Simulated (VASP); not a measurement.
# MnS (P6_3mc) in VASP: single point with PBE+U

Aim: the single point of MnS with PBE+U.

All numbers are computed with VASP 6.6.1; they aren't measurements. Logs are shortened: lines on timing, memory, paths and dates and some standing lists are left out, and cuts for length are marked.

## (1) The cell of the first run

It takes space group P6_3mc (No. 186, hexagonal). Conventional cell: a = 3.976 Å, b = 3.976 Å, c = 6.432 Å, α = 90.00°, β = 90.00°, γ = 120.00°. Mn (site symmetry 3m) has 4 S at 2.41 to 2.48 Å within 3.2 Å. Within 3.2 Å of S (site symmetry 3m) lie 4 Mn at 2.41 to 2.48 Å.

## (2) Single point, PBE+U

The input, INCAR:

```
PREC = Accurate
ENCUT = 520
EDIFF = 1E-6
ISMEAR = 0
SIGMA = 0.05
LREAL = False
LASPH = True
NELM = 150
ALGO = Normal
ISIF = 2
LWAVE = False
LCHARG = False
LMAXMIX = 4
LDAU = True
LDAUTYPE = 2
LDAUL = 2 -1
LDAUU = 5 0
LDAUJ = 0 0
LDAUPRINT = 1
GGA = PE
NBANDS = 27
```

The input, KPOINTS:

```
Automatic mesh
0
Gamma
  6 6 3
```

The input, POSCAR:

```
MnS
1.0
    3.9760016100      0.0000000000      0.0000000000
   -1.9880008000      3.4433184000      0.0000000000
    0.0000000000      0.0000000000      6.4320005000
Mn S
2 2
Direct
    0.3333333333      0.6666666667      0.0000000000
    0.6666666667      0.3333333333      0.5000000000
    0.3333333333      0.6666666667      0.3850000000
    0.6666666667      0.3333333333      0.8850000000
```

Potentials or basis: VASP PAW PBE potentials, release 64 (Mn_pv, S).

Launch:

```console
cat potpaw_PBE.64/Mn_pv/POTCAR potpaw_PBE.64/S/POTCAR > POTCAR
mpirun -np 1 vasp_std > vasp.out
```

OUTCAR:

```text
PREC = Accurate
   ENCUT = 520
   EDIFF = 1E-6
   ISMEAR = 0
   LREAL = False
   LASPH = True
   NELM = 150
   ISIF = 2
   GGA = PE

 ion  position               nearest neighbor table
   1  0.333  0.667  0.000-   4 2.41   4 2.41   4 2.41   3 2.48
   2  0.667  0.333  0.500-   3 2.41   3 2.41   3 2.41   4 2.48
   3  0.333  0.667  0.385-   2 2.41   2 2.41   2 2.41   1 2.48
   4  0.667  0.333  0.885-   1 2.41   1 2.41   1 2.41   2 2.48

  LATTYP: Found a hexagonal cell.
 ALAT       =     3.9760016100
 C/A-ratio  =     1.6177057081

  Lattice vectors:

 A1 = (   3.9760016100,   0.0000000000,   0.0000000000)
 A2 = (  -1.9880008000,   3.4433184000,   0.0000000000)
 A3 = (   0.0000000000,   0.0000000000,   6.4320005000)

Analysis of symmetry for initial positions (statically):
=====================================================================
 Subroutine PRICEL returns:
 Original cell was already a primitive cell.

 Routine SETGRP: Setting up the symmetry group for a
 hexagonal supercell.

 Subroutine GETGRP returns: Found 12 space group operations
 (whereof  6 operations were pure point group operations)
 out of a pool of 24 trial point group operations.

The static configuration has the point symmetry C_3v.
 The point group associated with its full space group is C_6v.

Analysis of symmetry for dynamics (positions and initial velocities):
=====================================================================
 Subroutine PRICEL returns:
 Original cell was already a primitive cell.

 Routine SETGRP: Setting up the symmetry group for a
 hexagonal supercell.

 Subroutine GETGRP returns: Found 12 space group operations
 (whereof  6 operations were pure point group operations)
 out of a pool of 24 trial point group operations.

The dynamic configuration has the point symmetry C_3v.
 The point group associated with its full space group is C_6v.

 Subroutine INISYM returns: Found 12 space group operations
 (whereof  6 operations are pure point group operations),
 and found     1 'primitive' translations

[... 173 lines left out ...]
  0.0000  0.2423  0.0000  0.0000  0.4377

spin component  2

  0.4377 -0.0000 -0.0000  0.2423  0.0000
 -0.0000  0.7763  0.0000  0.0000  0.2423
 -0.0000  0.0000  0.1017 -0.0000  0.0000
  0.2423  0.0000 -0.0000  0.7763  0.0000
  0.0000  0.2423  0.0000  0.0000  0.4377

 occupancies and eigenvectors

  o =  0.1017  v = -0.0000 -0.0000 -1.0000  0.0000  0.0000  0.0000  0.0000  0.0000  0.0000  0.0000      0.0000  0.0000  0.0000  0.0000  0.0000  0.0000  0.0000  0.0000  0.0000  0.0000
  o =  0.1017  v =  0.0000  0.0000  0.0000  0.0000  0.0000 -0.0000 -0.0000 -1.0000  0.0000  0.0000      0.0000  0.0000  0.0000  0.0000  0.0000  0.0000  0.0000  0.0000  0.0000  0.0000
  o =  0.3114  v =  0.6426  0.3185 -0.0000 -0.3350 -0.6110  0.0000  0.0000  0.0000  0.0000  0.0000      0.0000  0.0000  0.0000  0.0000  0.0000  0.0000  0.0000  0.0000  0.0000  0.0000
  o =  0.3114  v =  0.0000  0.0000  0.0000  0.0000  0.0000  0.6426  0.3185 -0.0000 -0.3350 -0.6110      0.0000  0.0000  0.0000  0.0000  0.0000  0.0000  0.0000  0.0000  0.0000  0.0000
  o =  0.3114  v = -0.6110  0.3350  0.0000  0.3185 -0.6426  0.0000  0.0000  0.0000  0.0000  0.0000      0.0000  0.0000  0.0000  0.0000  0.0000  0.0000  0.0000  0.0000  0.0000  0.0000
  o =  0.3114  v =  0.0000  0.0000  0.0000  0.0000  0.0000 -0.6110  0.3350  0.0000  0.3185 -0.6426      0.0000  0.0000  0.0000  0.0000  0.0000  0.0000  0.0000  0.0000  0.0000  0.0000
  o =  0.9026  v =  0.0000  0.0000  0.0000  0.0000  0.0000 -0.3350  0.6110  0.0000 -0.6426  0.3185      0.0000  0.0000  0.0000  0.0000  0.0000  0.0000  0.0000  0.0000  0.0000  0.0000
  o =  0.9026  v = -0.3350  0.6110  0.0000 -0.6426  0.3185  0.0000  0.0000  0.0000  0.0000  0.0000      0.0000  0.0000  0.0000  0.0000  0.0000  0.0000  0.0000  0.0000  0.0000  0.0000
  o =  0.9026  v =  0.3185  0.6426 -0.0000  0.6110  0.3350  0.0000  0.0000  0.0000  0.0000  0.0000      0.0000  0.0000  0.0000  0.0000  0.0000  0.0000  0.0000  0.0000  0.0000  0.0000
  o =  0.9026  v =  0.0000  0.0000  0.0000  0.0000  0.0000  0.3185  0.6426 -0.0000  0.6110  0.3350      0.0000  0.0000  0.0000  0.0000  0.0000  0.0000  0.0000  0.0000  0.0000  0.0000

 number of electron      37.9999988 magnetization

 Free energy of the ion-electron system (eV)
  ---------------------------------------------------
  ext. energy  EPLUGINS =         0.00000000
  ---------------------------------------------------
  free energy    TOTEN  =       -16.10344397 eV

  energy without entropy =      -16.10244898  energy(sigma->0) =      -16.10294647

 E-fermi :   4.2370     XC(G=0):  -9.3468

 val. band max:        4.1842251907   @ k =   0.5000   0.0000   0.0000
 cond. band min:       4.3058018602   @ k =   0.3333   0.0000   0.3333
 fundamental gap:      0.1215766695
 Fermi energy:         4.2370467395

 k-point     1 :       0.0000    0.0000    0.0000
  band No.  band energies     occupation
      1     -44.0689      2.00000
      2     -44.0689      2.00000
      3     -44.0683      2.00000
      4     -44.0683      2.00000
      5     -44.0255      2.00000
      6     -44.0216      2.00000
[... 409 lines left out ...]
     26       9.5905      0.00000
     27       9.5905      0.00000

------------------------ aborting loop because EDIFF is reached ----------------------------------------

  FORCE on cell =-STRESS in cart. coord.  units (eV):
  Direction    XX          YY          ZZ          XY          YZ          ZX
  --------------------------------------------------------------------------------------
  -------------------------------------------------------------------------------------
  Total       -7.1295912     -7.1295912     -4.7889214     -0.0000000      0.0000000      0.0000000
  in kB     -129.7195418   -129.7195418    -87.1321617     -0.0000002      0.0000000      0.0000000
  external PRESSURE =    -115.5237484 kB  Pullay stress =       0.0000000 kB

 VOLUME and BASIS-vectors are now :
 -----------------------------------------------------------------------------
  energy-cutoff  :      520.00
  volume of cell :       88.06
      direct lattice vectors                 reciprocal lattice vectors
     3.976001610  0.000000000  0.000000000     0.251508952  0.145208761  0.000000000
    -1.988000800  3.443318400  0.000000000     0.000000000  0.290417523  0.000000000
     0.000000000  0.000000000  6.432000500     0.000000000  0.000000000  0.155472625

 POSITION                                       TOTAL-FORCE (eV/Angst)
 -----------------------------------------------------------------------------------
      0.00000      2.29555      0.00000         0.000000      0.000000     -0.301073
      1.98800      1.14777      3.21600        -0.000000      0.000000     -0.301073
      0.00000      2.29555      2.47632         0.000000     -0.000000      0.301073
      1.98800      1.14777      5.69232        -0.000000      0.000000      0.301073
 -----------------------------------------------------------------------------------
    total drift:                               -0.000000     -0.000000      0.000139

  FREE ENERGIE OF THE ION-ELECTRON SYSTEM (eV)
  ---------------------------------------------------
  free  energy   TOTEN  =       -16.1034439702 eV

  energy  without entropy=      -16.1024489772  energy(sigma->0) =      -16.10294647
```

OSZICAR:

```text
N       E                     dE             d eps       ncg     rms          rms(c)
DAV:   1     0.363347508192E+03    0.36335E+03   -0.21311E+04   828   0.146E+03
DAV:   2     0.142299272396E+02   -0.34912E+03   -0.33796E+03   770   0.388E+02
DAV:   3    -0.144174599879E+02   -0.28647E+02   -0.27873E+02   891   0.111E+02
[... 12 lines left out ...]
DAV:  16    -0.161033880354E+02   -0.49202E-03   -0.20160E-03   919   0.281E-01    0.392E-02
DAV:  17    -0.161034363876E+02   -0.48352E-04   -0.32044E-04   886   0.103E-01    0.301E-02
DAV:  18    -0.161034370344E+02   -0.64675E-06   -0.16337E-05   767   0.242E-02    0.278E-02
DAV:  19    -0.161034438810E+02   -0.68466E-05   -0.15934E-05   814   0.297E-02    0.392E-03
DAV:  20    -0.161034439702E+02   -0.89211E-07   -0.17447E-06   414   0.953E-03
   1 F= -.16103444E+02 E0= -.16102946E+02  d E =-.994993E-03
```

It took 19 s on 1 thread of AMD EPYC 9R45 (Zen 5), shared host; peak memory 0.17 GiB.

Results:

```
Free energy            : -16.1034 eV
Pressure               : -11.6 GPa
Largest force          : 0.301 eV/Å
Band gap on the k mesh : zero (band 19 reaches 5.71 eV, above the bottom of band 20 at 3.90 eV)
```

Forces on the atoms (eV/Å):
```
Mn   0.000  0.000 -0.301
Mn   0.000  0.000 -0.301
S    0.000  0.000  0.301
S    0.000  0.000  0.301
```

Eigenvalues of the final occupation matrices:
| site | spin | trace | eigenvalues |
| --- | --- | --- | --- |
| site 1 d | 1 | 2.53 | 0.10 0.31 0.31 0.90 0.90 |
| site 1 d | 2 | 2.53 | 0.10 0.31 0.31 0.90 0.90 |
| site 2 d | 1 | 2.53 | 0.10 0.31 0.31 0.90 0.90 |
| site 2 d | 2 | 2.53 | 0.10 0.31 0.31 0.90 0.90 |

Caveat: the run has no spin polarisation; U without spin polarisation on a metal has little footing.
